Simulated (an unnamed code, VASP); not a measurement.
# NaGeCl3: VASP beside the unnamed code

File POSCAR:

```
NaGeCl3
1.0
    5.3985052642      0.0000000000      0.0000000000
    0.0000000000      5.3985052642      0.0000000000
    0.0000000000      0.0000000000      5.3985052642
Na Ge Cl
1 1 3
Direct
    0.0000000000      0.0000000000      0.0000000000
    0.5000000000      0.5000000000      0.5000000000
    0.5000000000      0.5000000000      0.0000000000
    0.5000000000      0.0000000000      0.5000000000
    0.0000000000      0.5000000000      0.5000000000
```

Contents of INCAR.step1:

```
SYSTEM = NaGeCl3
PREC = Accurate ; ENCUT = 520
EDIFF = 1E-5 ; ISMEAR = 0
SIGMA = 0.01 ; LREAL = .False.
LASPH = .True. ; NELM = 100
ALGO = Normal ; ISIF = 2
LWAVE = .True. ; NBANDS = 29
GGA = PE ; KPAR = 2
```

The input INCAR.step2:

```
SYSTEM = NaGeCl3
PREC = Accurate ; ENCUT = 520
EDIFF = 1E-7 ; ISMEAR = 0
SIGMA = 0.01 ; LREAL = .False.
LASPH = .True. ; NELM = 100
ALGO = Normal ; ISIF = 2
LWAVE = .False. ; LCHARG = .True.
GGA = PE ; LHFCALC = .True.
HFSCREEN = 0.2079 ; PRECFOCK = Fast
LVHAR = .True. ; NBANDS = 29
ISTART = 1 ; KPAR = 2
```

The input KPOINTS:

```
Automatic mesh
0
Gamma
  4 4 4
  0 0 0
```

Input for the unnamed code:

```yaml
crystal:
  lattice:
    - [5.3985052642, 0.0, 0.0]
    - [0.0, 5.3985052642, 0.0]
    - [0.0, 0.0, 5.3985052642]
  atoms:
    - { symbol: Na, position: [0.0, 0.0, 0.0] }
    - { symbol: Ge, position: [0.5, 0.5, 0.5] }
    - { symbol: Cl, position: [0.5, 0.5, 0.0] }
    - { symbol: Cl, position: [0.5, 0.0, 0.5] }
    - { symbol: Cl, position: [0.0, 0.5, 0.5] }
kpoints:
  mp_grid: { grid: [4, 4, 4] }
  band_path:
    path: [[0.0, 0.0, 0.0], [0.0, 0.5, 0.0], [0.5, 0.5, 0.0], [0.5, 0.5, 0.5]]
    npoints: 1
hamiltonian:
  xc: hse06
scf:
  occupations: { method: fixed }
  n_extra_bands: 5
output:
  forces: true
  stress: true
  eigenvalues: true
```

Change from the starting cell: hydrostatic strain +4.0%.

Alike in both runs: task single point; functional HSE06; k mesh 4 × 4 × 4; no spin polarisation.

```csv
,VASP,unnamed code
version,VASP 6.6.1,unnamed code
potentials or method,"VASP PAW PBE potentials, release 64 (Na_pv, Ge_d, Cl)","plane waves, PAW"
plane-wave cutoff (eV),520,420
occupations,"gaussian, width 0.01 eV",fixed
valence electrons in the cell,42,44
```

```csv
,VASP,unnamed code,unnamed code less VASP
gap on the k mesh at the Fermi level (eV),1.85,1.86,+0.005
pressure (GPa),-2.4,-2.4,+0.04
```

VASP's potentials hold 42 valence electrons a cell and the unnamed code's 44, so a difference there can come from the potentials and not from the codes. The unnamed code's warnings: stress exchange threshold loose, stress scf threshold loose.

Run times:

|  | VASP | unnamed code |
| --- | --- | --- |
| wall time | not given | 89 s |
| run on | 2 cores (one MPI rank each) | 4 threads |
| processor | Intel Xeon Platinum 8488C (Sapphire Rapids) | AMD EPYC (Zen 3) |
| launch command | `mpirun -np 2 vasp_std > vasp.out` | `dft run input.yaml --threads 4 --pin off --max-ram 4608MiB --backend cpu --events-out ev --progress --plain --runs-dir out` |

Each time is that of a single run on a shared host, so it is rough. A time includes anything else that the run computed. The unnamed code was a development build.
